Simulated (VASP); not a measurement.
# SiGe (P-1) in VASP: single point with PBE

Aim: the single point of SiGe with PBE.

Program: VASP 6.6.1. These are calculated values, not measurements. Logs are shortened: lines on timing, memory, paths and dates and some standing lists are left out, and cuts for length are marked.

**1. The cell of the first run**

The typed cell holds 4 atoms: a = 6.812 Å, b = 6.787 Å, c = 6.800 Å, α = 33.01°, β = 34.10°, γ = 33.56°.

**2. Single point, PBE (shear xy strain +3.9%)**

INCAR reads:

```
SYSTEM = SiGe
PREC = Accurate ; ENCUT = 520
EDIFF = 1E-6 ; ISMEAR = -1
SIGMA = 0.02 ; LREAL = .False.
LASPH = .True. ; NELM = 100
ALGO = Normal ; ISIF = 2
LWAVE = .False. ; LCHARG = .False.
GGA = PE ; NBANDS = 26
```

KPOINTS reads:

```
regular mesh
0
Gamma
  8 8 8
  0 0 0
```

POSCAR reads:

```
SiGe
1.0
    1.9847021095      1.1712527897      6.4105976082
   -1.9407348787      1.0950993121      6.4105976082
   -0.0439672308     -2.2663521018      6.4105976082
Si Ge
2 2
Direct
    0.1884481928      0.1836205180      0.1862986493
    0.8115518072      0.8163794820      0.8137013507
    0.6919835920      0.6858266658      0.6891535782
    0.3080164080      0.3141733342      0.3108464218
```

Potentials or basis: VASP PAW PBE potentials, release 64 (Si, Ge_d).

Run with:

```bash
cat potpaw_PBE.64/Si/POTCAR potpaw_PBE.64/Ge_d/POTCAR > POTCAR
mpirun -np 1 vasp_std > vasp.out
```

OUTCAR:

```text
SYSTEM = SiGe
   PREC = Accurate
   ENCUT = 520
   EDIFF = 1E-6
   ISMEAR = -1
   LREAL = .False.
   LASPH = .True.
   NELM = 100
   ISIF = 2
   GGA = PE

 ion  position               nearest neighbor table
   1  0.188  0.184  0.186-   2 2.37   2 2.39   4 2.40   2 2.41
   2  0.812  0.816  0.814-   1 2.37   1 2.39   3 2.40   1 2.41
   3  0.692  0.686  0.689-   2 2.40   4 2.41   4 2.42   4 2.44
   4  0.308  0.314  0.311-   1 2.40   3 2.41   3 2.42   3 2.44

  LATTYP: Found a triclinic cell.
 ALAT       =     3.9261756074
 B/A-ratio  =     1.0166558631
 C/A-ratio  =     1.7286183174
 COS(alpha) =     0.0063709560
 COS(beta)  =     0.2827712825
 COS(gamma) =     0.5248473583

  Lattice vectors:

 A1 = (  -3.9254369882,  -0.0761534776,   0.0000000000)
 A2 = (  -2.0286693403,  -3.4376048915,   0.0000000000)
 A3 = (  -1.9407348787,   1.0950993121,   6.4105976082)

Analysis of symmetry for initial positions (statically):
=====================================================================
 Subroutine PRICEL returns:
 Original cell was already a primitive cell.

 Routine SETGRP: Setting up the symmetry group for a
 triclinic supercell.

 Subroutine GETGRP returns: Found  2 space group operations
 (whereof  2 operations were pure point group operations)
 out of a pool of  2 trial point group operations.

The static configuration has the point symmetry S_2 .

Analysis of symmetry for dynamics (positions and initial velocities):
=====================================================================
 Subroutine PRICEL returns:
 Original cell was already a primitive cell.

 Routine SETGRP: Setting up the symmetry group for a
 triclinic supercell.

 Subroutine GETGRP returns: Found  2 space group operations
 (whereof  2 operations were pure point group operations)
 out of a pool of  2 trial point group operations.

The dynamic configuration has the point symmetry S_2 .

 Subroutine INISYM returns: Found  2 space group operations
 (whereof  2 operations are pure point group operations),
 and found     1 'primitive' translations

----------------------------------------------------------------------------------------

                                     Primitive cell

  volume of cell :      85.5149

  direct lattice vectors                    reciprocal lattice vectors
     1.984702109  1.171252790  6.410597608     0.251990210  0.142190625  0.051997232
    -1.940734879  1.095099312  6.410597608    -0.257699032  0.152078596  0.051997232
    -0.043967231 -2.266352102  6.410597608     0.005708823 -0.294269221  0.051997232

  length of vectors
     6.812241720  6.786859072  6.799562240     0.293974407  0.303711052  0.298882380

  position of ions in fractional coordinates (direct lattice)
     0.188448193  0.183620518  0.186298649
     0.811551807  0.816379482  0.813701351
     0.691983592  0.685826666  0.689153578
     0.308016408  0.314173334  0.310846422

  ion indices of the primitive-cell ions
   primitive index   ion index
                 1           1
                 2           2
                 3           3
                 4           4

----------------------------------------------------------------------------------------

 KPOINTS: regular mesh

Automatic generation of k-mesh.
 Grid dimensions read from file:
 generate k-points for:    8    8    8

 Generating k-lattice:

  Cartesian coordinates                     Fractional coordinates (reciprocal lattice)
     0.031498776  0.017773828  0.006499654     0.125000000 -0.000000000  0.000000000
    -0.032212379  0.019009825  0.006499654    -0.000000000  0.125000000  0.000000000
     0.000713603 -0.036783653  0.006499654    -0.000000000  0.000000000  0.125000000

  Length of vectors
     0.036746801  0.037963881  0.037360298

  Shift w.r.t. Gamma in fractional coordinates (k-lattice)
     0.000000000  0.000000000  0.000000000

 Subroutine IBZKPT returns following result:
 ===========================================

 Found    260 irreducible k-points:

 Following reciprocal coordinates:
            Coordinates               Weight
  0.000000  0.000000  0.000000      1.000000
  0.125000  0.000000  0.000000      2.000000
  0.250000  0.000000  0.000000      2.000000
  0.375000  0.000000  0.000000      2.000000
  0.500000  0.000000  0.000000      1.000000
  0.000000  0.125000 -0.000000      2.000000
[... 16 lines left out ...]
  0.125000  0.375000 -0.000000      2.000000
  0.250000  0.375000 -0.000000      2.000000
 [... further k-points ...]
   k-points           NKPTS =    260   k-points in BZ     NKDIM =    260   number of bands    NBANDS=     26
   number of dos      NEDOS =    301   number of ions     NIONS =      4
   total plane-waves  NPLWV = 145800
   dimension x,y,z NGX =    54 NGY =   50 NGZ =   54
   dimension x,y,z NGXF=   108 NGYF=  100 NGZF=  108
   ions per type =               2   2
   NGX,Y,Z   is equivalent  to a cutoff of  13.18, 12.25, 13.20 a.u.
   NGXF,Y,Z  is equivalent  to a cutoff of  26.36, 24.50, 26.41 a.u.
 SYSTEM =  SiGe
   PREC   = accura    normal or accurate (medium, high low for compatibility)
   ISTART =      0    job   : 0-new  1-cont  2-samecut
   ICHARG =      2    charge: 1-file 2-atom 10-const
   ISPIN  =      1    spin polarized calculation?
   LNONCOLLINEAR =      F non collinear calculations
   LSORBIT =      F    spin-orbit coupling
   LASPH  =      T    aspherical Exc in radial PAW
   ENCUT  =  520.0 eV  38.22 Ry    6.18 a.u.  12.67 12.62 12.64*2*pi/ulx,y,z
   NELM   =    100;   NELMIN=  2; NELMDL= -5     # of ELM steps
   EDIFF  = 0.1E-05   stopping-criterion for ELM
   LREAL  =      F    real-space projection
[... 7 lines left out ...]
   TEBEG  =    0.0;   TEEND  =   0.0 temperature during run
   PSTRESS=    0.0 pullay stress
   NELECT =      36.0000    total number of electrons
   NUPDOWN=      -1.0000    fix difference up-down
   EMIN   =  10.00;   EMAX   =-10.00  energy-range for DOS
   EFERMI =   0.00;   METHOD = LEGACY
   ISMEAR =    -1;   SIGMA  =   0.02  broadening in eV -4-tet -1-fermi 0-gaus
   EFERMI_NEDOS =   21; number of points for ismear=-14 and -15
   IALGO  =     38    algorithm
   IMIX   =      4    mixing-type and parameters
     AMIX     =   0.40;   BMIX     =  1.00
     AMIX_MAG =   1.60;   BMIX_MAG =  1.00
  volume/ion in A,a.u.               =      21.38       144.27
  Fermi-wavevector in a.u.,A,eV,Ry     =   1.226954  2.318608 20.482444  1.505417
  Thomas-Fermi vector in A             =   2.361936
   LORBIT       =      0    0 simple, 1 ext, 2 COOP (PROOUT), +10 PAW based schemes
   GGA     = PE    functional components
   LHFCALC =     F    Hartree Fock is set to
   AEXX    =    0.0000 exact exchange contribution
   IVDW    =     0    specifies the selected vdW correction
   LEPSILON=     F    determine dielectric tensor
   LRPA    =     F    only Hartree local field effects (RPA)
 non-spin polarized calculation
  energy-cutoff  :      520.00
  volume of cell :       85.51
 maximum number of plane-waves:      2327
 NGX is ok and might be reduce to    54
   NGX = 25   NGY = 25   NGZ = 25

 number of electron      36.0000000 magnetization

 Free energy of the ion-electron system (eV)
  ---------------------------------------------------
  ext. energy  EPLUGINS =         0.00000000
  ---------------------------------------------------
  free energy    TOTEN  =       -19.75218533 eV

  energy without entropy =      -19.75215935  energy(sigma->0) =      -19.75217234

 E-fermi :   5.7046     XC(G=0):  -9.6791

 val. band max:        5.6358463770   @ k =   0.0000   0.0000   0.0000
 cond. band min:       5.7959438478   @ k =   0.5000   0.0000   0.5000
 fundamental gap:      0.1600974708
 Fermi energy:         5.7045739052

 k-point     1 :       0.0000    0.0000    0.0000
  band No.  band energies     occupation
      1     -19.1644      2.00000
      2     -19.1445      2.00000
      3     -19.0764      2.00000
      4     -19.0688      2.00000
      5     -18.9977      2.00000
      6     -18.9976      2.00000
[... 18 lines left out ...]
     25       9.1484      0.00000
     26      12.4598      0.00000

 k-point     2 :       0.1250    0.0000    0.0000
  band No.  band energies     occupation
      1     -19.1678      2.00000
      2     -19.1472      2.00000
      3     -19.0702      2.00000
      4     -19.0593      2.00000
      5     -19.0044      2.00000
      6     -18.9912      2.00000
[... 18 lines left out ...]
     25       9.7015      0.00000
     26      12.5326      0.00000

 k-point     3 :       0.2500    0.0000    0.0000
  band No.  band energies     occupation
      1     -19.1736      2.00000
      2     -19.1468      2.00000
      3     -19.0640      2.00000
      4     -19.0375      2.00000
      5     -19.0255      2.00000
      6     -18.9682      2.00000
[... 18 lines left out ...]
     25      11.0413      0.00000
     26      11.8112      0.00000

 k-point     4 :       0.3750    0.0000    0.0000
  band No.  band energies     occupation
      1     -19.1775      2.00000
      2     -19.1358      2.00000
      3     -19.0685      2.00000
      4     -19.0517      2.00000
      5     -19.0151      2.00000
      6     -18.9334      2.00000
[... 18 lines left out ...]
     25      11.9869      0.00000
     26      12.0723      0.00000

 k-point     5 :       0.5000    0.0000    0.0000
  band No.  band energies     occupation
      1     -19.1787      2.00000
      2     -19.1236      2.00000
      3     -19.0830      2.00000
      4     -19.0581      2.00000
      5     -19.0046      2.00000
      6     -18.9408      2.00000
[... 18 lines left out ...]
     25      11.3330      0.00000
     26      11.8127      0.00000

 k-point     6 :       0.0000    0.1250   -0.0000
  band No.  band energies     occupation
      1     -19.1629      2.00000
      2     -19.1486      2.00000
      3     -19.0665      2.00000
      4     -19.0630      2.00000
      5     -19.0011      2.00000
      6     -18.9933      2.00000
[... 427 lines left out ...]
 k-point    21 :      -0.1250    0.2500   -0.0000
  band No.  band energies     occupation
      1     -19.1705      2.00000
      2     -19.1362      2.00000
      3     -19.0610      2.00000
      4     -19.0350      2.00000
      5     -19.0135      2.00000
      6     -18.9663      2.00000
[... 18 lines left out ...]
     25      11.1050      0.00000
     26      11.2083      0.00000

 k-point    22 :       0.0000    0.3750    0.0000
  band No.  band energies     occupation
      1     -19.1581      2.00000
      2     -19.1370      2.00000
      3     -19.0659      2.00000
      4     -19.0399      2.00000
      5     -19.0129      2.00000
      6     -18.9439      2.00000
[... 18 lines left out ...]
     25      11.6507      0.00000
     26      11.8602      0.00000

 k-point    23 :       0.1250    0.3750   -0.0000
  band No.  band energies     occupation
      1     -19.1656      2.00000
      2     -19.1374      2.00000
      3     -19.0604      2.00000
      4     -19.0333      2.00000
      5     -19.0101      2.00000
      6     -18.9698      2.00000
[... 18 lines left out ...]
     25      10.9867      0.00000
     26      12.3828      0.00000

 k-point    24 :       0.2500    0.3750   -0.0000
  band No.  band energies     occupation
      1     -19.1691      2.00000
      2     -19.1375      2.00000
      3     -19.0609      2.00000
      4     -19.0353      2.00000
      5     -19.0136      2.00000
      6     -18.9649      2.00000
[... 18 lines left out ...]
     25      11.2526      0.00000
     26      13.3194      0.00000

 [... further k-points ...]

------------------------ aborting loop because EDIFF is reached ----------------------------------------

  FORCE on cell =-STRESS in cart. coord.  units (eV):
  Direction    XX          YY          ZZ          XY          YZ          ZX
  --------------------------------------------------------------------------------------
  -------------------------------------------------------------------------------------
  Total        1.1452993      1.2171731      1.1673275     -1.2722152     -0.0074976      0.2750870
  in kB       21.4579338     22.8045366     21.8706458    -23.8357859     -0.1404724      5.1539350
  external PRESSURE =      22.0443721 kB  Pullay stress =       0.0000000 kB

 VOLUME and BASIS-vectors are now :
 -----------------------------------------------------------------------------
  energy-cutoff  :      520.00
  volume of cell :       85.51
      direct lattice vectors                 reciprocal lattice vectors
     1.984702109  1.171252790  6.410597608     0.251990210  0.142190625  0.051997232
    -1.940734879  1.095099312  6.410597608    -0.257699032  0.152078596  0.051997232
    -0.043967231 -2.266352102  6.410597608     0.005708823 -0.294269221  0.051997232

 POSITION                                       TOTAL-FORCE (eV/Angst)
 -----------------------------------------------------------------------------------
      0.00946     -0.00042      3.57947         0.015587      0.000040     -0.069677
     -0.00946      0.00042     15.65232        -0.015587     -0.000040      0.069677
      0.01207     -0.00033     13.25047         0.025087     -0.000544      0.072699
     -0.01207      0.00033      5.98132        -0.025087      0.000544     -0.072699
 -----------------------------------------------------------------------------------
    total drift:                                0.000000     -0.000000     -0.000000

  FREE ENERGIE OF THE ION-ELECTRON SYSTEM (eV)
  ---------------------------------------------------
  free  energy   TOTEN  =       -19.7521853262 eV

  energy  without entropy=      -19.7521593506  energy(sigma->0) =      -19.75217234
```

Run time: 21 min. Hardware: 1 thread of Intel Xeon Platinum 8488C (Sapphire Rapids), shared host; peak memory 0.71 GiB.

Results:

```yaml
Free_energy: -19.7522 eV
Pressure: 2.2 GPa
Largest_force: 0.077 eV/Å
Band_gap_on_the_k_mesh: 0.16 eV, indirect (least direct gap 0.32 eV)
```

Forces on the atoms (eV/Å):
```
Si   0.016  0.000 -0.070
Si  -0.016  0.000  0.070
Ge   0.025 -0.001  0.073
Ge  -0.025  0.001 -0.073
```

Levels at points of the mesh, in eV from the valence-band top:
```
           k point  band 14  band 15  band 16  band 17  band 18  band 19  band 20  band 21  band 22  band 23
(0.00, 0.00, 0.00)    -1.81    -1.54    -0.33    -0.29     0.00     0.32     1.35     2.09     2.32     2.44
(0.50, 0.00, 0.00)    -7.02    -3.99    -3.88    -2.57    -2.14     1.07     1.89     3.86     4.29     5.27
(0.00, 0.50, 0.00)    -6.98    -3.96    -3.82    -2.98    -2.59     0.62     1.35     4.00     4.46     5.00
(0.50, 0.50, 0.00)    -7.48    -3.26    -3.24    -1.60    -1.52     0.40     0.45     0.58     3.24     3.40
(0.00, 0.00, 0.50)    -7.00    -3.97    -3.85    -2.78    -2.36     0.85     1.62     3.93     4.37     5.14
(0.50, 0.00, 0.50)    -7.45    -3.48    -3.18    -1.75    -1.61     0.16     0.33     0.54     3.06     3.37
(0.00, 0.50, 0.50)    -7.50    -3.29    -3.04    -1.57    -1.31     0.38     0.63     0.81     3.42     3.45
(0.50, 0.50, 0.50)    -4.34    -1.56    -1.30    -0.93    -0.61     1.02     1.14     2.73     3.01     3.66
```

Caveat: the cell differs from its parent crystal (shear xy strain +3.9%).
